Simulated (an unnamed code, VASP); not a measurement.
One calculation of CaF2, two programs

```
Ca F
1.0
     0.00000    2.76719    2.76719
     2.76719    0.00000    2.76719
     2.76719    2.76719    0.00000
Ca F
1 2
Direct
  0.00000 0.00000 0.00000
  0.25000 0.25000 0.25000
  0.75000 0.75000 0.75000
```

Change from the starting cell: volume scaled by 1.04, crystal datasets.

Alike in both runs: task electric field gradients; functional PBEsol; k mesh 8 × 8 × 8; occupations fermi-dirac, width 0.02 eV; no spin polarisation.

|  | VASP | unnamed code |
| --- | --- | --- |
| version | VASP 6.6.1 | unnamed code |
| potentials or method | VASP PAW PBE potentials, release 64 (Ca_sv, F), cutoff 520 eV | all-electron PAW with datasets made for the crystal, scalar-relativistic |

|  | VASP | unnamed code | unnamed code less VASP |
| --- | --- | --- | --- |
| gap on the k mesh at the Fermi level (eV) | 6.87 | 6.88 | +0.012 |
| pressure (GPa) | -4.5 | -4.7 | -0.17 |

VASP's potentials were made for PBE, not for PBEsol. The unnamed code ran all-electron here, and VASP with PAW potentials.

How long it took:

- unnamed code: 3.9 s of wall time on 1 thread of an Arm Neoverse V1, started by `dft run input.yaml --threads 1 --pin off --max-ram 6144MiB --backend cpu --events-out ev --progress --plain --runs-dir out`.

Each run was timed once on a host shared with other jobs, which can slow it. A time includes anything else that the run computed. The unnamed code was a development build. These times show the scale of the cost.
